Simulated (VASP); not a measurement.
# Tm (Im-3m) in VASP: single point with PBEsol+D3(BJ)

Aim: the single point of Tm with PBEsol+D3(BJ).

Everything below comes from runs of VASP 6.6.1. Logs are shortened: lines on timing, memory, paths and dates and some standing lists are left out, and cuts for length are marked.

## (1) The cell of the first run

The structure is cubic, space group Im-3m (No. 229). Conventional cell: a = 3.941 Å, b = 3.941 Å, c = 3.941 Å, α = 90.00°, β = 90.00°, γ = 90.00°. Within 4.5 Å of Tm (site symmetry m-3m) lie 14 Tm at 3.41 to 3.94 Å.

This isn't the form of Tm at room conditions, which is hcp.

## (2) Single point, PBEsol+D3(BJ), collinear spin, zero start

Contents of INCAR:

```
ALGO = Normal
EDIFF = 1E-6
ENCUT = 500
GGA = PS
GGA_COMPAT = False
ISIF = 2
ISMEAR = -1
ISPIN = 2
IVDW = 12
LASPH = True
LCHARG = False
LMAXMIX = 6
LORBIT = 11
LREAL = False
LWAVE = False
MAGMOM = 0
NBANDS = 14
NELM = 200
PREC = Accurate
SIGMA = 0.05
```

Contents of KPOINTS:

```
k-points
0
Gamma
  10 10 10
```

Contents of POSCAR:

```
Tm
1.0
   -1.9705499450      1.9705499450      1.9705499450
    1.9705499450     -1.9705499450      1.9705499450
    1.9705499450      1.9705499450     -1.9705499450
Tm
1
Direct
    0.0000000000      0.0000000000      0.0000000000
```

Potentials or basis: VASP PAW PBE potentials, release 64 (Tm_3), 4f in core.

The run is started by

```console
cat potpaw_PBE.64/Tm_3/POTCAR > POTCAR
mpirun -np 1 vasp_std > vasp.out
```

OUTCAR:

```text
EDIFF = 1E-6
   ENCUT = 500
   GGA = PS
   ISIF = 2
   ISMEAR = -1
   ISPIN = 2
   IVDW = 12
   LASPH = True
   LORBIT = 11
   LREAL = False
   NELM = 200
   PREC = Accurate
 IVDW          = 12

 ion  position               nearest neighbor table
   1  0.000  0.000  0.000-

  LATTYP: Found a body centered cubic cell.
 ALAT       =     3.9410998900

  Lattice vectors:

 A1 = (  -1.9705499450,   1.9705499450,   1.9705499450)
 A2 = (   1.9705499450,  -1.9705499450,   1.9705499450)
 A3 = (   1.9705499450,   1.9705499450,  -1.9705499450)

Analysis of symmetry for initial positions (statically):
=====================================================================
 Subroutine PRICEL returns:
 Original cell was already a primitive cell.

 Routine SETGRP: Setting up the symmetry group for a
 body centered cubic supercell.

 Subroutine GETGRP returns: Found 48 space group operations
 (whereof 48 operations were pure point group operations)
 out of a pool of 48 trial point group operations.

The static configuration has the point symmetry O_h .

Analysis of symmetry for dynamics (positions and initial velocities):
=====================================================================
 Subroutine PRICEL returns:
 Original cell was already a primitive cell.

 Routine SETGRP: Setting up the symmetry group for a
 body centered cubic supercell.

 Subroutine GETGRP returns: Found 48 space group operations
 (whereof 48 operations were pure point group operations)
 out of a pool of 48 trial point group operations.

The dynamic configuration has the point symmetry O_h .

Analysis of structural, dynamic, and magnetic symmetry:
=====================================================================
 Subroutine PRICEL returns:
 Original cell was already a primitive cell.

 Routine SETGRP: Setting up the symmetry group for a
 body centered cubic supercell.

 Subroutine GETGRP returns: Found 48 space group operations
 (whereof 48 operations were pure point group operations)
 out of a pool of 48 trial point group operations.

The overall configuration has the point symmetry O_h .

 Subroutine INISYM returns: Found 48 space group operations
 (whereof 48 operations are pure point group operations),
 and found     1 'primitive' translations

----------------------------------------------------------------------------------------

                                     Primitive cell

  volume of cell :      30.6071

  direct lattice vectors                    reciprocal lattice vectors
    -1.970549945  1.970549945  1.970549945     0.000000000  0.253736274  0.253736274
     1.970549945 -1.970549945  1.970549945     0.253736274  0.000000000  0.253736274
     1.970549945  1.970549945 -1.970549945     0.253736274  0.253736274  0.000000000

  length of vectors
     3.413092624  3.413092624  3.413092624     0.358837279  0.358837279  0.358837279

  position of ions in fractional coordinates (direct lattice)
     0.000000000  0.000000000  0.000000000

  ion indices of the primitive-cell ions
   primitive index   ion index
                 1           1

----------------------------------------------------------------------------------------

 KPOINTS: k-points

Automatic generation of k-mesh.
 Grid dimensions read from file:
 generate k-points for:   10   10   10

 Generating k-lattice:

  Cartesian coordinates                     Fractional coordinates (reciprocal lattice)
     0.000000000  0.025373627  0.025373627     0.100000000  0.000000000  0.000000000
     0.025373627  0.000000000  0.025373627     0.000000000  0.100000000  0.000000000
     0.025373627  0.025373627  0.000000000     0.000000000  0.000000000  0.100000000

  Length of vectors
     0.035883728  0.035883728  0.035883728

  Shift w.r.t. Gamma in fractional coordinates (k-lattice)
     0.000000000  0.000000000  0.000000000

 Subroutine IBZKPT returns following result:
 ===========================================

 Found     47 irreducible k-points:

 Following reciprocal coordinates:
            Coordinates               Weight
  0.000000  0.000000  0.000000      1.000000
  0.100000  0.000000  0.000000     12.000000
  0.200000  0.000000  0.000000     12.000000
  0.300000  0.000000  0.000000     12.000000
  0.400000  0.000000  0.000000     12.000000
  0.500000  0.000000  0.000000      6.000000
[... 16 lines left out ...]
  0.300000  0.300000  0.100000      8.000000
 -0.300000  0.300000  0.100000     24.000000
 [... further k-points ...]
   k-points           NKPTS =     47   k-points in BZ     NKDIM =     47   number of bands    NBANDS=     14
   number of dos      NEDOS =    301   number of ions     NIONS =      1
   total plane-waves  NPLWV =  21952
   dimension x,y,z NGX =    28 NGY =   28 NGZ =   28
   dimension x,y,z NGXF=    56 NGYF=   56 NGZF=   56
   ions per type =               1
   NGX,Y,Z   is equivalent  to a cutoff of  13.64, 13.64, 13.64 a.u.
   NGXF,Y,Z  is equivalent  to a cutoff of  27.28, 27.28, 27.28 a.u.
 SYSTEM =  unknown system
   PREC   = accura    normal or accurate (medium, high low for compatibility)
   ISTART =      0    job   : 0-new  1-cont  2-samecut
   ICHARG =      2    charge: 1-file 2-atom 10-const
   ISPIN  =      2    spin polarized calculation?
   LNONCOLLINEAR =      F non collinear calculations
   LSORBIT =      F    spin-orbit coupling
   LASPH  =      T    aspherical Exc in radial PAW
   ENCUT  =  500.0 eV  36.75 Ry    6.06 a.u.   6.22  6.22  6.22*2*pi/ulx,y,z
   NELM   =    200;   NELMIN=  2; NELMDL= -5     # of ELM steps
   EDIFF  = 0.1E-05   stopping-criterion for ELM
   LREAL  =      F    real-space projection
   EDIFFG = 0.1E-04   stopping-criterion for IOM
   NSW    =      0    number of steps for IOM
   IBRION =     -1    ionic relax: 0-MD 1-quasi-New 2-CG
   NFREE  =      0    steps in history (QN), initial steepest desc. (CG)
   ISIF   =      2    stress and relaxation
   ISYM   =      2    0-nonsym 1-usesym 2-fastsym
   POTIM  = 0.5000    time-step for ionic-motion
   TEBEG  =    0.0;   TEEND  =   0.0 temperature during run
   PSTRESS=    0.0 pullay stress
   NELECT =       9.0000    total number of electrons
   NUPDOWN=      -1.0000    fix difference up-down
   EMIN   =  10.00;   EMAX   =-10.00  energy-range for DOS
   EFERMI =   0.00;   METHOD = LEGACY
   ISMEAR =    -1;   SIGMA  =   0.05  broadening in eV -4-tet -1-fermi 0-gaus
   EFERMI_NEDOS =   21; number of points for ismear=-14 and -15
   IALGO  =     38    algorithm
   IMIX   =      4    mixing-type and parameters
     AMIX     =   0.40;   BMIX     =  1.00
     AMIX_MAG =   1.60;   BMIX_MAG =  1.00
  volume/ion in A,a.u.               =      30.61       206.55
  Fermi-wavevector in a.u.,A,eV,Ry     =   1.088633  2.057218 16.124566  1.185122
  Thomas-Fermi vector in A             =   2.224819
   LORBIT       =     11    0 simple, 1 ext, 2 COOP (PROOUT), +10 PAW based schemes
   GGA     = PS    functional components
   LHFCALC =     F    Hartree Fock is set to
   AEXX    =    0.0000 exact exchange contribution
   IVDW    =    12    specifies the selected vdW correction
   LEPSILON=     F    determine dielectric tensor
   LRPA    =     F    only Hartree local field effects (RPA)
 spin polarized calculation
  energy-cutoff  :      500.00
  volume of cell :       30.61
 maximum number of plane-waves:       798
 NGX is ok and might be reduce to    28

 number of electron       9.0000000 magnetization       0.0000000

 number of electron       9.0000002 magnetization      -0.0000062

 Free energy of the ion-electron system (eV)
  ---------------------------------------------------
  ext. energy  EPLUGINS =         0.00000000
  ---------------------------------------------------
  free energy    TOTEN  =        -4.74406795 eV

  energy without entropy =       -4.72322310  energy(sigma->0) =       -4.73364552

 E-fermi :   2.8520     XC(G=0):  -9.9237

 val. band max:        2.8317879557   @ k =  -0.4000   0.5000   0.1000
 cond. band min:       2.8661646613   @ k =   0.4000   0.1000   0.1000
 fundamental gap:      0.0343767057
 Fermi energy:         2.8520343570

 spin component 1

 k-point     1 :       0.0000    0.0000    0.0000
  band No.  band energies     occupation
      1     -22.4480      1.00000
      2     -22.4480      1.00000
      3     -22.4480      1.00000
      4      -2.9580      1.00000
      5       4.7642      0.00000
      6       4.7642      0.00000
      7       4.7642      0.00000
      8       6.9757      0.00000
      9       6.9757      0.00000
     10      13.9186      0.00000
     11      13.9186      0.00000
     12      13.9186      0.00000
     13      21.6192      0.00000
     14      21.6192      0.00000

 k-point     2 :       0.1000    0.0000    0.0000
  band No.  band energies     occupation
      1     -22.5017      1.00000
      2     -22.4650      1.00000
      3     -22.4481      1.00000
      4      -2.6714      1.00000
      5       4.5508      0.00000
      6       4.6450      0.00000
      7       5.0494      0.00000
      8       6.6714      0.00000
      9       6.9711      0.00000
     10      14.1927      0.00000
     11      14.4717      0.00000
     12      14.7239      0.00000
     13      19.3673      0.00000
     14      19.9139      0.00000
[... 343 lines left out ...]
      1     -22.7848      1.00000
      2     -22.7848      1.00000
      3     -22.5606      1.00000
      4       2.1189      1.00000
      5       2.7037      0.95106
      6       2.7037      0.95106
      7       7.6317      0.00000
      8       7.6317      0.00000
      9       7.9274      0.00000
     10      11.9463      0.00000
     11      11.9463      0.00000
     12      13.7909      0.00000
     13      19.4438      0.00000
     14      19.4438      0.00000

 k-point    24 :      -0.3000    0.3000    0.1000
  band No.  band energies     occupation
      1     -22.7960      1.00000
      2     -22.5819      1.00000
      3     -22.4893      1.00000
      4      -0.5467      1.00000
      5       3.4436      0.00001
      6       3.8083      0.00000
      7       5.8453      0.00000
      8       7.0886      0.00000
      9       7.6300      0.00000
     10      12.7805      0.00000
     11      14.8226      0.00000
     12      17.3195      0.00000
     13      18.2937      0.00000
     14      18.9451      0.00000

 [... further k-points ...]

 spin component 2

 k-point     1 :       0.0000    0.0000    0.0000
  band No.  band energies     occupation
      1     -22.4480      1.00000
      2     -22.4480      1.00000
      3     -22.4480      1.00000
      4      -2.9580      1.00000
      5       4.7642      0.00000
      6       4.7642      0.00000
      7       4.7642      0.00000
      8       6.9757      0.00000
      9       6.9757      0.00000
     10      13.9186      0.00000
     11      13.9186      0.00000
     12      13.9186      0.00000
     13      21.6192      0.00000
     14      21.6192      0.00000

 k-point     2 :       0.1000    0.0000    0.0000
  band No.  band energies     occupation
      1     -22.5017      1.00000
      2     -22.4650      1.00000
      3     -22.4481      1.00000
      4      -2.6714      1.00000
      5       4.5508      0.00000
      6       4.6450      0.00000
      7       5.0494      0.00000
      8       6.6714      0.00000
      9       6.9711      0.00000
     10      14.1927      0.00000
     11      14.4717      0.00000
     12      14.7239      0.00000
     13      19.3673      0.00000
     14      19.9139      0.00000
[... 343 lines left out ...]
      1     -22.7848      1.00000
      2     -22.7848      1.00000
      3     -22.5606      1.00000
      4       2.1189      1.00000
      5       2.7037      0.95107
      6       2.7037      0.95107
      7       7.6317      0.00000
      8       7.6317      0.00000
      9       7.9274      0.00000
     10      11.9463      0.00000
     11      11.9463      0.00000
     12      13.7909      0.00000
     13      19.4438      0.00000
     14      19.4438      0.00000

 k-point    24 :      -0.3000    0.3000    0.1000
  band No.  band energies     occupation
      1     -22.7960      1.00000
      2     -22.5819      1.00000
      3     -22.4893      1.00000
      4      -0.5467      1.00000
      5       3.4436      0.00001
      6       3.8083      0.00000
      7       5.8453      0.00000
      8       7.0886      0.00000
      9       7.6300      0.00000
     10      12.7805      0.00000
     11      14.8226      0.00000
     12      17.3195      0.00000
     13      18.2937      0.00000
     14      18.9451      0.00000

 [... further k-points ...]

------------------------ aborting loop because EDIFF is reached ----------------------------------------

 Edisp (eV)   -0.38175

 E8    (eV) :    -0.2903

  FORCE on cell =-STRESS in cart. coord.  units (eV):
  Direction    XX          YY          ZZ          XY          YZ          ZX
  --------------------------------------------------------------------------------------
  -------------------------------------------------------------------------------------
  Total      -0.82262    -0.82262    -0.82262     0.00000     0.00000    -0.00000
  in kB     -43.06135   -43.06135   -43.06135     0.00000     0.00000    -0.00000
  external pressure =      -43.06 kB  Pullay stress =        0.00 kB

 VOLUME and BASIS-vectors are now :
 -----------------------------------------------------------------------------
  energy-cutoff  :      500.00
  volume of cell :       30.61
      direct lattice vectors                 reciprocal lattice vectors
    -1.970549945  1.970549945  1.970549945     0.000000000  0.253736274  0.253736274
     1.970549945 -1.970549945  1.970549945     0.253736274  0.000000000  0.253736274
     1.970549945  1.970549945 -1.970549945     0.253736274  0.253736274  0.000000000

 POSITION                                       TOTAL-FORCE (eV/Angst)
 -----------------------------------------------------------------------------------
      0.00000      0.00000      0.00000         0.000000     -0.000000      0.000000
 -----------------------------------------------------------------------------------
    total drift:                               -0.000000     -0.000000     -0.000000

  FREE ENERGIE OF THE ION-ELECTRON SYSTEM (eV)
  ---------------------------------------------------
  free  energy   TOTEN  =        -5.1258160285 eV

  energy  without entropy=       -5.1049711788  energy(sigma->0) =       -5.11539360

 total charge

# of ion       s       p       d       tot
------------------------------------------
    1        0.537   6.586   1.027   8.149

 magnetization (x)

# of ion       s       p       d       tot
------------------------------------------
    1       -0.000  -0.000  -0.000  -0.000
```

Wall time 28 s (1 thread of Intel Xeon Platinum 8375C at 2.90GHz (Ice Lake), shared host); peak memory 0.2 GiB.

What came out:

| Item | Value |
| --- | --- |
| Free energy | -5.1258 eV |
| Pressure | -4.3 GPa |
| Net moment | 0.00 μB per cell |
| Valence electrons inside the program's atomic spheres | Tm 8.15 |
| Dispersion energy per atom | -0.382 eV |

Levels at points of the mesh, in eV from the Fermi level:
Spin up:
```tsv
k point	band 1	band 2	band 3	band 4	band 5	band 6	band 7	band 8	band 9
(0.00, 0.00, 0.00)	-25.30	-25.30	-25.30	-5.81	1.91	1.91	1.91	4.12	4.12
(0.50, 0.00, 0.00)	-25.83	-25.47	-25.30	-2.46	0.22	0.68	3.92	4.84	6.86
(0.50, 0.50, 0.50)	-25.68	-25.68	-25.68	-1.57	-1.57	5.73	5.73	5.73	6.18
```
Spin down:
```
           k point  band 1  band 2  band 3  band 4  band 5  band 6  band 7  band 8
(0.00, 0.00, 0.00)  -25.30  -25.30  -25.30   -5.81    1.91    1.91    1.91    4.12
(0.50, 0.00, 0.00)  -25.83  -25.47  -25.30   -2.46    0.22    0.68    3.92    4.84
(0.50, 0.50, 0.50)  -25.68  -25.68  -25.68   -1.57   -1.57    5.73    5.73    5.73
```

Caveat: the magnetic or orbital state may not be the lowest; three body term missing; the cell stands under tension; no moment was typed at the start, so none could form; the PAW data sets were made with another functional, which shifts forces and pressure a little; spin-orbit coupling is left out, which moves the levels of the heavy elements; the 4f electrons are frozen in the core, so they carry no moment and show no levels.
